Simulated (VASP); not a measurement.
# CsSnBr3 (Pm-3m) in VASP: notebook

Aim: see how the results for CsSnBr3 move with the level of theory and the settings. Levels: r2SCAN, PBEsol. Tasks: single point.

All numbers are computed with VASP 6.6.1; they aren't measurements. Logs are shortened: lines on timing, memory, paths and dates and some standing lists are left out, and cuts for length are marked.

## (1) The cell of the first run

The structure is cubic, space group Pm-3m (No. 221). The conventional cell has a = 5.750 Å, b = 5.750 Å, c = 5.750 Å, α = 90.00°, β = 90.00°, γ = 90.00°. Within 5.3 Å of Cs (site symmetry m-3m) lie 12 Br at 4.07 Å and 8 Sn at 4.98 Å. Within 3.8 Å of Sn (site symmetry m-3m) lie 6 Br at 2.88 Å. Within 3.8 Å of Br (site symmetry 4/mmm) lie 2 Sn at 2.88 Å.

## (2) Single point, r2SCAN

Input file POSCAR:

```
CsSnBr3
1.0
   11.5000000000      0.0000000000      0.0000000000
    0.0000000000     11.5000000000      0.0000000000
    0.0000000000      0.0000000000     11.5000000000
Cs Sn Br
8 8 24
Direct
    0.0000000000      0.0000000000      0.0000000000
    0.0000000000      0.0000000000      0.5000000000
    0.0000000000      0.5000000000      0.0000000000
    0.0000000000      0.5000000000      0.5000000000
    0.5000000000      0.0000000000      0.0000000000
    0.5000000000      0.0000000000      0.5000000000
    0.5000000000      0.5000000000      0.0000000000
    0.5000000000      0.5000000000      0.5000000000
    0.2500000000      0.2500000000      0.2500000000
    0.2500000000      0.2500000000      0.7500000000
    0.2500000000      0.7500000000      0.2500000000
    0.2500000000      0.7500000000      0.7500000000
    0.7500000000      0.2500000000      0.2500000000
    0.7500000000      0.2500000000      0.7500000000
    0.7500000000      0.7500000000      0.2500000000
    0.7500000000      0.7500000000      0.7500000000
    0.2500000000      0.2500000000      0.0000000000
    0.2500000000      0.2500000000      0.5000000000
    0.2500000000      0.7500000000      0.0000000000
    0.2500000000      0.7500000000      0.5000000000
    0.7500000000      0.2500000000      0.0000000000
    0.7500000000      0.2500000000      0.5000000000
    0.7500000000      0.7500000000      0.0000000000
    0.7500000000      0.7500000000      0.5000000000
    0.0000000000      0.2500000000      0.2500000000
    0.0000000000      0.2500000000      0.7500000000
    0.0000000000      0.7500000000      0.2500000000
    0.0000000000      0.7500000000      0.7500000000
    0.5000000000      0.2500000000      0.2500000000
    0.5000000000      0.2500000000      0.7500000000
    0.5000000000      0.7500000000      0.2500000000
    0.5000000000      0.7500000000      0.7500000000
    0.2500000000      0.0000000000      0.2500000000
    0.2500000000      0.0000000000      0.7500000000
    0.2500000000      0.5000000000      0.2500000000
    0.2500000000      0.5000000000      0.7500000000
    0.7500000000      0.0000000000      0.2500000000
    0.7500000000      0.0000000000      0.7500000000
    0.7500000000      0.5000000000      0.2500000000
    0.7500000000      0.5000000000      0.7500000000
```

Input file INCAR.step1:

```
SYSTEM = CsSnBr3
ALGO = Normal
EDIFF = 1E-5
ENCUT = 550
GGA = PE
GGA_COMPAT = .FALSE.
ISMEAR = -1
ISYM = 0
LASPH = .TRUE.
LCHARG = .FALSE.
LREAL = Auto
LWAVE = .TRUE.
NBANDS = 202
NCORE = 4
NELM = 120
PREC = Accurate
SIGMA = 0.05
```

Input file INCAR.step2:

```
SYSTEM = CsSnBr3
ALGO = Normal
EDIFF = 1E-6
ENCUT = 550
GGA_COMPAT = .FALSE.
ISIF = 2
ISMEAR = -1
ISTART = 1
ISYM = 0
LASPH = .TRUE.
LCHARG = .FALSE.
LMIXTAU = .TRUE.
LREAL = Auto
LWAVE = .FALSE.
METAGGA = R2SCAN
NBANDS = 202
NCORE = 4
NELM = 120
PREC = Accurate
SIGMA = 0.05
```

Input file KPOINTS:

```
Automatic mesh
0
Gamma
  1 1 1
  0.25 0.25 0.25
```

Potentials or basis: VASP PAW PBE potentials, release 64 (Cs_sv, Sn_d, Br).

On the command line:

```sh
$ cat potpaw_PBE.64/Cs_sv/POTCAR potpaw_PBE.64/Sn_d/POTCAR potpaw_PBE.64/Br/POTCAR > POTCAR
$ cp INCAR.step1 INCAR
$ mpirun -np 4 vasp_std > vasp.out
$ cp INCAR.step2 INCAR
$ mpirun -np 4 vasp_std > vasp.out
```

OUTCAR:

```text
SYSTEM = CsSnBr3
   EDIFF = 1E-6
   ENCUT = 550
   ISIF = 2
   ISMEAR = -1
   ISTART = 1
   ISYM = 0
   LASPH = .TRUE.
   LREAL = Auto
   METAGGA = R2SCAN
   NELM = 120
   PREC = Accurate

 ion  position               nearest neighbor table
   1  0.000  0.000  0.000-
   2  0.000  0.000  0.500-
   3  0.000  0.500  0.000-
   4  0.000  0.500  0.500-
   5  0.500  0.000  0.000-
   6  0.500  0.000  0.500-
   7  0.500  0.500  0.000-
   8  0.500  0.500  0.500-
   9  0.250  0.250  0.250-  17 2.88  18 2.88  25 2.88  29 2.88  33 2.88  35 2.88
  10  0.250  0.250  0.750-  17 2.88  18 2.88  26 2.88  30 2.88  34 2.88  36 2.88
  11  0.250  0.750  0.250-  19 2.88  20 2.88  27 2.88  31 2.88  33 2.88  35 2.88
  12  0.250  0.750  0.750-  19 2.88  20 2.88  28 2.88  32 2.88  34 2.88  36 2.88
  13  0.750  0.250  0.250-  21 2.88  22 2.88  25 2.88  29 2.88  37 2.88  39 2.88
  14  0.750  0.250  0.750-  21 2.88  22 2.88  26 2.88  30 2.88  38 2.88  40 2.88
  15  0.750  0.750  0.250-  23 2.88  24 2.88  27 2.88  31 2.88  37 2.88  39 2.88
  16  0.750  0.750  0.750-  23 2.88  24 2.88  28 2.88  32 2.88  38 2.88  40 2.88
  17  0.250  0.250  0.000-   9 2.88  10 2.88
  18  0.250  0.250  0.500-   9 2.88  10 2.88
  19  0.250  0.750  0.000-  11 2.88  12 2.88
  20  0.250  0.750  0.500-  11 2.88  12 2.88
  21  0.750  0.250  0.000-  13 2.88  14 2.88
  22  0.750  0.250  0.500-  13 2.88  14 2.88
[... 16 lines left out ...]
  39  0.750  0.500  0.250-  13 2.88  15 2.88
  40  0.750  0.500  0.750-  14 2.88  16 2.88

IMPORTANT INFORMATION: All symmetrisations will be switched off!
NOSYMM: (Re-)initialisation of all symmetry stuff for point group C_1.

----------------------------------------------------------------------------------------

                                     Primitive cell

  volume of cell :    1520.8750

  direct lattice vectors                    reciprocal lattice vectors
    11.500000000  0.000000000  0.000000000     0.086956522  0.000000000  0.000000000
     0.000000000 11.500000000  0.000000000     0.000000000  0.086956522  0.000000000
     0.000000000  0.000000000 11.500000000     0.000000000  0.000000000  0.086956522

  length of vectors
    11.500000000 11.500000000 11.500000000     0.086956522  0.086956522  0.086956522

  position of ions in fractional coordinates (direct lattice)
     0.000000000  0.000000000  0.000000000
     0.000000000  0.000000000  0.500000000
     0.000000000  0.500000000  0.000000000
     0.000000000  0.500000000  0.500000000
     0.500000000  0.000000000  0.000000000
     0.500000000  0.000000000  0.500000000
[... 32 lines left out ...]
     0.750000000  0.500000000  0.250000000
     0.750000000  0.500000000  0.750000000

  ion indices of the primitive-cell ions
   primitive index   ion index
                 1           1
                 2           2
                 3           3
                 4           4
                 5           5
                 6           6
[... 32 lines left out ...]
                39          39
                40          40

----------------------------------------------------------------------------------------

 KPOINTS: Automatic mesh

Automatic generation of k-mesh.
 Grid dimensions read from file:
 generate k-points for:    1    1    1

 Generating k-lattice:

  Cartesian coordinates                     Fractional coordinates (reciprocal lattice)
     0.086956522  0.000000000  0.000000000     1.000000000  0.000000000  0.000000000
     0.000000000  0.086956522  0.000000000     0.000000000  1.000000000  0.000000000
     0.000000000  0.000000000  0.086956522     0.000000000  0.000000000  1.000000000

  Length of vectors
     0.086956522  0.086956522  0.086956522

  Shift w.r.t. Gamma in fractional coordinates (k-lattice)
     0.250000000  0.250000000  0.250000000

 Subroutine IBZKPT returns following result:
 ===========================================

 Found      4 irreducible k-points:

 Following reciprocal coordinates:
            Coordinates               Weight
  0.250000  0.250000  0.250000      2.000000
 -0.250000  0.250000  0.250000      2.000000
 -0.250000 -0.250000  0.250000      2.000000
  0.250000 -0.250000  0.250000      2.000000
   k-points           NKPTS =      4   k-points in BZ     NKDIM =      4   number of bands    NBANDS=    202
   number of dos      NEDOS =    301   number of ions     NIONS =     40
   total plane-waves  NPLWV = 729000
   dimension x,y,z NGX =    90 NGY =   90 NGZ =   90
   dimension x,y,z NGXF=   180 NGYF=  180 NGZF=  180
   ions per type =               8   8  24
   NGX,Y,Z   is equivalent  to a cutoff of  13.01, 13.01, 13.01 a.u.
   NGXF,Y,Z  is equivalent  to a cutoff of  26.02, 26.02, 26.02 a.u.
 SYSTEM =  CsSnBr3
   PREC   = accura    normal or accurate (medium, high low for compatibility)
   ISTART =      1    job   : 0-new  1-cont  2-samecut
   ICHARG =      0    charge: 1-file 2-atom 10-const
   ISPIN  =      1    spin polarized calculation?
   LNONCOLLINEAR =      F non collinear calculations
   LSORBIT =      F    spin-orbit coupling
   LASPH  =      T    aspherical Exc in radial PAW
   ENCUT  =  550.0 eV  40.42 Ry    6.36 a.u.  21.99 21.99 21.99*2*pi/ulx,y,z
   NELM   =    120;   NELMIN=  2; NELMDL=  0     # of ELM steps
   EDIFF  = 0.1E-05   stopping-criterion for ELM
   LREAL  =      T    real-space projection
   EDIFFG = 0.1E-04   stopping-criterion for IOM
   NSW    =      0    number of steps for IOM
   IBRION =     -1    ionic relax: 0-MD 1-quasi-New 2-CG
   NFREE  =      0    steps in history (QN), initial steepest desc. (CG)
   ISIF   =      2    stress and relaxation
   ISYM   =      0    0-nonsym 1-usesym 2-fastsym
   POTIM  = 0.5000    time-step for ionic-motion
   TEBEG  =    0.0;   TEEND  =   0.0 temperature during run
   PSTRESS=    0.0 pullay stress
   NELECT =     352.0000    total number of electrons
   NUPDOWN=      -1.0000    fix difference up-down
   EMIN   =  10.00;   EMAX   =-10.00  energy-range for DOS
   EFERMI =   0.00;   METHOD = LEGACY
   ISMEAR =    -1;   SIGMA  =   0.05  broadening in eV -4-tet -1-fermi 0-gaus
   EFERMI_NEDOS =   21; number of points for ismear=-14 and -15
   IALGO  =     38    algorithm
   IMIX   =      4    mixing-type and parameters
     AMIX     =   0.40;   BMIX     =  1.00
     AMIX_MAG =   1.60;   BMIX_MAG =  1.00
  volume/ion in A,a.u.               =      38.02       256.58
  Fermi-wavevector in a.u.,A,eV,Ry     =   1.005135  1.899430 13.745926  1.010297
  Thomas-Fermi vector in A             =   2.137796
   LORBIT       =      0    0 simple, 1 ext, 2 COOP (PROOUT), +10 PAW based schemes
   METAGGA = R2SCAN    functional components
   LHFCALC =     F    Hartree Fock is set to
   AEXX    =    0.0000 exact exchange contribution
   IVDW    =     0    specifies the selected vdW correction
   LEPSILON=     F    determine dielectric tensor
   LRPA    =     F    only Hartree local field effects (RPA)
 non-spin polarized calculation
  energy-cutoff  :      550.00
  volume of cell :     1520.88
 maximum number of plane-waves:     44521
 NGX is ok and might be reduce to    90

 number of electron     352.0000125 magnetization

 Free energy of the ion-electron system (eV)
  ---------------------------------------------------
  ext. energy  EPLUGINS =         0.00000000
  ---------------------------------------------------
  free energy    TOTEN  =      -770.92507852 eV

  energy without entropy =     -770.92507852  energy(sigma->0) =     -770.92507852

 E-fermi :   2.5773     XC(G=0):  -8.2856

 val. band max:        1.3745642588   @ k =  -0.2500  -0.2500   0.2500
 cond. band min:       3.8751611933   @ k =  -0.2500  -0.2500   0.2500
 fundamental gap:      2.5005969346
 Fermi energy:         2.5772956511

 k-point     1 :       0.2500    0.2500    0.2500
  band No.  band energies     occupation
      1     -20.6428      2.00000
      2     -20.6416      2.00000
      3     -20.6416      2.00000
      4     -20.6416      2.00000
      5     -20.6406      2.00000
      6     -20.6406      2.00000
[... 180 lines left out ...]
    187       4.6614      0.00000
    188       4.6614      0.00000

 k-point     2 :      -0.2500    0.2500    0.2500
  band No.  band energies     occupation
      1     -20.6428      2.00000
      2     -20.6416      2.00000
      3     -20.6416      2.00000
      4     -20.6416      2.00000
      5     -20.6406      2.00000
      6     -20.6406      2.00000
[... 180 lines left out ...]
    187       4.6614      0.00000
    188       4.6614      0.00000

 k-point     3 :      -0.2500   -0.2500    0.2500
  band No.  band energies     occupation
      1     -20.6428      2.00000
      2     -20.6416      2.00000
      3     -20.6416      2.00000
      4     -20.6416      2.00000
      5     -20.6406      2.00000
      6     -20.6406      2.00000
[... 180 lines left out ...]
    187       4.6614      0.00000
    188       4.6614      0.00000

 k-point     4 :       0.2500   -0.2500    0.2500
  band No.  band energies     occupation
      1     -20.6428      2.00000
      2     -20.6416      2.00000
      3     -20.6416      2.00000
      4     -20.6416      2.00000
      5     -20.6406      2.00000
      6     -20.6406      2.00000
[... 180 lines left out ...]
    187       4.6614      0.00000
    188       4.6614      0.00000
 [bands above 188 left out]

------------------------ aborting loop because EDIFF is reached ----------------------------------------

  FORCE on cell =-STRESS in cart. coord.  units (eV):
  Direction    XX          YY          ZZ          XY          YZ          ZX
  --------------------------------------------------------------------------------------
  -------------------------------------------------------------------------------------
  Total        7.1513971      7.1513959      7.1514027     -0.0000006      0.0000006      0.0000002
  in kB        7.5336937      7.5336924      7.5336995     -0.0000007      0.0000006      0.0000003
  external PRESSURE =       7.5336952 kB  Pullay stress =       0.0000000 kB

 VOLUME and BASIS-vectors are now :
 -----------------------------------------------------------------------------
  energy-cutoff  :      550.00
  volume of cell :     1520.88
      direct lattice vectors                 reciprocal lattice vectors
    11.500000000  0.000000000  0.000000000     0.086956522  0.000000000  0.000000000
     0.000000000 11.500000000  0.000000000     0.000000000  0.086956522  0.000000000
     0.000000000  0.000000000 11.500000000     0.000000000  0.000000000  0.086956522

 POSITION                                       TOTAL-FORCE (eV/Angst)
 -----------------------------------------------------------------------------------
      0.00000      0.00000      0.00000        -0.000000      0.000000     -0.000000
      0.00000      0.00000      5.75000         0.000000     -0.000000      0.000000
      0.00000      5.75000      0.00000         0.000000     -0.000000      0.000000
      0.00000      5.75000      5.75000         0.000001      0.000001     -0.000000
      5.75000      0.00000      0.00000         0.000000      0.000001      0.000000
      5.75000      0.00000      5.75000         0.000000     -0.000000      0.000000
[... 32 lines left out ...]
      8.62500      5.75000      2.87500        -0.000000      0.000000     -0.000001
      8.62500      5.75000      8.62500        -0.000000     -0.000000      0.000000
 -----------------------------------------------------------------------------------
    total drift:                                0.000000      0.000000     -0.000000

  FREE ENERGIE OF THE ION-ELECTRON SYSTEM (eV)
  ---------------------------------------------------
  free  energy   TOTEN  =      -770.9250785223 eV

  energy  without entropy=     -770.9250785222  energy(sigma->0) =     -770.92507852
```

Wall time 33 min (4 MPI ranks of Intel Xeon Platinum 8259CL at 2.50GHz (Skylake/Cascade Lake), shared host); peak memory 0.65 GiB.

Results:

* Free energy: -770.9251 eV
* Pressure: 0.8 GPa
* Band gap on the k mesh: 2.50 eV

Caveat: the PAW data sets were made with another functional, which shifts forces and pressure a little; spin-orbit coupling is left out, which moves the levels of the heavy elements; a shifted mesh leaves out Γ, where band edges can lie.

[end of part 1 of 2]
